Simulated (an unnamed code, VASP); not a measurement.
# Two plane-wave programs on Si

```
CELL_PARAMETERS angstrom
3.80147 0.00000 0.00000
-1.90073 3.29217 0.00000
0.00000 0.00000 6.29005
ATOMIC_POSITIONS crystal
Si 0.33333 0.66667 0.00007
Si 0.66667 0.33333 0.50007
Si 0.33333 0.66667 0.37393
Si 0.66667 0.33333 0.87393
```

Alike in both runs: task single point; functional LDA; k mesh 12 × 12 × 6; occupations gaussian, width 0.01 eV; no spin polarisation.

|  | VASP | unnamed code |
| --- | --- | --- |
| version | VASP 6.6.1 | unnamed code |
| potentials or method | VASP PAW LDA potentials, release 64 (Si) | scalar-relativistic, plane waves, PAW |
| plane-wave cutoff (eV) | 500 | 420 |
| valence electrons in the cell | 16 | 16 |

|  | VASP | unnamed code | unnamed code less VASP |
| --- | --- | --- | --- |
| gap on the k mesh at the Fermi level (eV) | 0.27 | 0.27 | +0.004 |
| least direct gap on the mesh (eV) | 1.00 | 0.99 | -0.007 |
| pressure (GPa) | 0.1 | 0.0 | -0.06 |

The unnamed code warns that its potentials were made for another functional, while VASP's fit it. LDA's correlation is that of Perdew and Zunger in VASP and of Perdew and Wang (1992) in the unnamed code.

Run times:

|  | VASP | unnamed code |
| --- | --- | --- |
| wall time | not given | 3.7 s |
| run on | 1 core | 2 threads |
| processor | Intel Xeon 8259CL | AMD EPYC 7R43 (Zen 3) |
| launch command | `mpirun -np 1 vasp_std > vasp.out` | `dft run input.yaml --threads 2 --pin off --max-ram 5120MiB --backend cpu --events-out ev --progress --plain --runs-dir out` |

Each time is that of a single run on a shared host, so it is rough. A run may also have computed things that aren't shown. The unnamed code was a development build.
